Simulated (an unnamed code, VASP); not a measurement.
## ScTiSe3: VASP beside the unnamed code

File INCAR:

```
SYSTEM = ScTiSe3
PREC     = Accurate       ! precision mode
ENCUT    = 600            ! plane-wave cutoff, eV
EDIFF    = 1E-7           ! SCF threshold, eV
ISMEAR   = 0              ! smearing method
SIGMA    = 0.15           ! smearing width, eV
LREAL    = .False.        ! projectors in reciprocal space
LASPH    = .True.         ! aspherical terms in the spheres
NELM     = 150            ! most SCF steps
ALGO     = Normal         ! electronic algorithm
ISIF     = 3              ! what is computed and relaxed
LWAVE    = .False.        ! write WAVECAR
LCHARG   = .False.        ! write CHGCAR
ISPIN    = 2              ! spin polarisation
MAGMOM   = 0 1 0 0 0      ! initial moments
LORBIT   = 11             ! projections on sites
LMAXMIX  = 4              ! l up to which the mixer works
GGA      = PE             ! functional
IBRION   = 2              ! ionic algorithm
NSW      = 36             ! ionic steps
EDIFFG   = -0.08          ! ionic threshold
```

Contents of KPOINTS:

```
regular mesh
0
Gamma
  3 3 3
  0 0 0
```

Contents of POSCAR:

```
ScTiSe3
1.0
    3.1000248200     -3.4739705500      0.0000000000
    3.1000248200      3.4739705500      0.0000000000
    0.0000000000      0.0000000000      5.2002277700
Sc Ti Se
1 1 3
Direct
    0.0000000000      0.0000000000      0.0000000000
    0.5000000000      0.5000000000      0.0000000000
    0.1889086600      0.8110913400      0.5000000000
    0.8110913400      0.1889086600      0.5000000000
    0.5000000000      0.5000000000      0.5000000000
```

Input for the unnamed code:

```yaml
crystal:
  lattice:
    - [3.10002482, -3.47397055, 0.0]
    - [3.10002482, 3.47397055, 0.0]
    - [0.0, 0.0, 5.20022777]
  atoms:
    - { symbol: Sc, position: [0.0, 0.0, 0.0] }
    - { symbol: Ti, position: [0.5, 0.5, 0.0], spin: 1.0 }
    - { symbol: Se, position: [0.18890866, 0.81109134, 0.5] }
    - { symbol: Se, position: [0.81109134, 0.18890866, 0.5] }
    - { symbol: Se, position: [0.5, 0.5, 0.5] }
basis:
  ecutwfc: 420
kpoints:
  mp_grid: { grid: [3, 3, 3] }
hamiltonian:
  xc: pbe
scf:
  occupations: { method: gaussian, width: 0.15 }
  lower_state_search: "off"
output:
  forces: true
  stress: true
  eigenvalues: true
  populations: true
magnetization:
  spin_polarized: true
relax:
  adjacent_minimum: "off"
  f_tol: 0.08
  max_steps: 16
  cell: { stress_tol: 0.8 }
```

Alike in both runs: task relaxation of cell and atoms; functional PBE; k mesh 3 × 3 × 3; occupations gaussian, width 0.15 eV; collinear spin.

|  | VASP | unnamed code |
| --- | --- | --- |
| version | VASP 6.6.1 | unnamed code |
| potentials or method | VASP PAW PBE potentials, release 64 (Sc_sv, Ti_sv, Se), cutoff 600 eV | scalar-relativistic, plane waves, PAW |
| valence electrons in the cell | 41 | 71 |

The unnamed code gave:

* gap on the k mesh at the Fermi level, each at its own relaxed structure (eV): none
* net moment per atom (μB): 0.52
* size of the moment on the site where the two differ most (μB): 1.30
* relaxed volume (Å³/atom): 29.58
* relaxed cell length with the largest relative difference (Å): 4.722

What did VASP give for the same quantities?

gap on the k mesh at the Fermi level, each at its own relaxed structure (eV): none; net moment per atom (μB): 0.00; size of the moment on the site where the two differ most (μB): 0.00; relaxed volume (Å³/atom): 29.18; relaxed cell length with the largest relative difference (Å): 4.713.

The net moments are unlike, so the other rows may belong to different states. Site moments also hang on the region over which each program counts them. A gap of «none» marks a metal or a gap that the smearing closes. VASP's potentials hold 41 valence electrons a cell and the unnamed code's 71, so a difference there can come from the potentials and not from the codes.

The k mesh is coarse, so the values compare programs but aren't converged. Noted on VASP's run: the volume moved by over 15 %.

Cost of the runs:

- unnamed code: 207 s of wall time on 1 thread of an Intel Xeon at 2.5 GHz (Skylake/Cascade Lake), started by `dft run input.yaml --threads 1 --pin off --max-ram 2560MiB --backend cpu --events-out ev --progress --plain --runs-dir out`.

Each time is that of a single run on a host shared with other jobs, which can slow it. The unnamed code's time covers its whole relaxation, of 10 steps. The unnamed code was a development build.
